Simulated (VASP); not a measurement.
Here is a VASP 6.6.1 calculation.

The input INCAR:

```
PREC = Accurate
ENCUT = 520
EDIFF = 1E-7
ISMEAR = -1
SIGMA = 0.01
LREAL = Auto
LASPH = True
NELM = 80
ALGO = Normal
ISIF = 2
LWAVE = False
LCHARG = False
GGA = PE
NELECT = 136.0
NBANDS = 87
```

KPOINTS

```
Automatic mesh
0
Gamma
  1 1 1
  0.25 0.25 0.25
```

The input POSCAR:

```
Si12N16O
1.0
    7.6633883300      0.0000000000      0.0000000000
   -3.8316941700      6.6366889800      0.0000000000
    0.0000000000      0.0000000000      5.8522780000
Si N O
12 16 1
Direct
    0.2360201070      0.8280422688      0.3723370626
    0.4095164441      0.2346783170      0.1302530399
    0.8247305506      0.5856358512      0.1345380380
    0.1763274128      0.4081923996      0.3767486780
    0.5935443553      0.7626670491      0.3766411985
    0.7718003661      0.1686509649      0.1275805763
    0.1569062663      0.8888427675      0.8591005075
    0.4145390294      0.2357439086      0.6256141626
    0.8275869939      0.5964871959      0.6355250041
    0.1849518826      0.4146795199      0.8744883616
    0.5869259660      0.7624707162      0.8759330982
    0.7711785172      0.1713071086      0.6312586313
    0.3350178917      0.6678706827      0.3679264724
    0.6674564804      0.3257773577      0.1409461410
    0.9722480112      0.6670892690      0.3833736196
    0.2851187820      0.9737347975      0.1255359024
    0.6756684883      0.6988686699      0.1289706333
    0.3382188782      0.3094228170      0.3789382528
    0.0340175712      0.3228206123      0.1265881423
    0.7039674023      0.0255577744      0.3789432081
    0.3386082659      0.6618911950      0.8746561595
    0.6729371844      0.3335756741      0.6276805374
    0.9641267596      0.6341520618      0.8879432932
    0.3219020042      0.9763803938      0.6154953678
    0.6587887787      0.6849633927      0.6239683077
    0.3495825047      0.3102631457      0.8781216477
    0.0332804949      0.3332657303      0.6246499226
    0.6944011196      0.0279642455      0.8796002172
    0.0128278097     -0.0269738420     -0.2147708978
```

Potentials or basis: VASP PAW PBE potentials, release 64 (Si, N, O).

Run with:

```console
$ cat potpaw_PBE.64/Si/POTCAR potpaw_PBE.64/N/POTCAR potpaw_PBE.64/O/POTCAR > POTCAR
$ mpirun -np 1 vasp_std > vasp.out
```

Q: Estimate the largest force.

A: 0.252 eV/Å.

Forces in eV/Å, atoms in the order of the input:
```
Si  -0.095 -0.118 -0.001
Si  -0.004  0.102 -0.026
Si  -0.014  0.016 -0.010
Si  -0.020  0.022 -0.037
Si   0.057 -0.099  0.026
Si   0.125  0.086 -0.029
Si  -0.093 -0.109  0.080
Si  -0.056  0.092 -0.029
Si   0.058 -0.217 -0.033
Si  -0.055 -0.003  0.015
Si   0.063 -0.049  0.017
Si   0.124  0.070 -0.052
N   -0.010  0.018  0.065
N    0.014 -0.031 -0.087
N    0.109  0.071 -0.053
N   -0.004 -0.015 -0.011
N    0.008 -0.014  0.071
N    0.056  0.020 -0.048
N   -0.106 -0.061  0.027
N   -0.030  0.096  0.020
N   -0.021  0.001  0.091
N    0.053  0.007 -0.102
N    0.026  0.134 -0.135
N   -0.067 -0.152 -0.016
N   -0.029  0.077 -0.058
N    0.068 -0.010  0.030
N   -0.056 -0.104  0.070
N    0.002  0.080  0.003
O   -0.103  0.092  0.211
```

Caveat: the cell carries a net charge on a neutralising background, which shifts energy and pressure.

Timing: the PBE single point behind this (29 atoms in its input) took 11 min of wall time on one MPI rank of Intel Xeon 8259CL. The host was shared, so the time is rough.
